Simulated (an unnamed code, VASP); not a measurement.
## Two plane-wave programs on Ga3Sb

```xyz
4
Lattice="-2.1588 2.1588 4.7605 2.1588 -2.1588 4.7605 2.1588 2.1588 -4.7605" Properties=species:S:1:pos:R:3 pbc="T T T"
Ga    0.0000    2.1588    2.3802
Ga    2.1588    0.0000    2.3802
Ga    0.0000    0.0000    4.7605
Sb    0.0000    0.0000    0.0000
```

Alike in both runs: task single point; functional PBE; k mesh 14 × 14 × 14; occupations gaussian, width 0.1 eV; no spin polarisation.

```csv
,VASP,unnamed code
version,VASP 6.6.1,unnamed code
potentials or method,"VASP PAW PBE potentials, release 64 (Ga_d, Sb)","scalar-relativistic, plane waves, PAW"
plane-wave cutoff (eV),520,420
valence electrons in the cell,44,54
```

```csv
,VASP,unnamed code,unnamed code less VASP
gap on the k mesh at the Fermi level (eV),none,none,-
pressure (GPa),-0.4,-0.5,-0.02
"traceless stress, the component that is largest in VASP (GPa)",-0.37,-0.36,+0.005
```

A gap of «none» marks a metal or a gap that the smearing closes. VASP's potentials hold 44 valence electrons a cell and the unnamed code's 54, so a difference there can come from the potentials and not from the codes.

Neither program's run includes spin-orbit coupling.

How long it took:

|  | VASP | unnamed code |
| --- | --- | --- |
| wall time | not given | 47 s |
| run on | 1 core | 1 thread |
| processor | AMD EPYC 9R14 (Zen 4) | Intel Xeon at 2.7 GHz |
| launch command | `mpirun -np 1 vasp_std > vasp.out` | `dft run input.yaml --threads 1 --pin off --max-ram 2560MiB --backend cpu --events-out ev --progress --plain --runs-dir out` |

Each run was timed once on a host shared with other jobs, which can slow it. A run may also have computed things that aren't shown. The unnamed code was a development build.
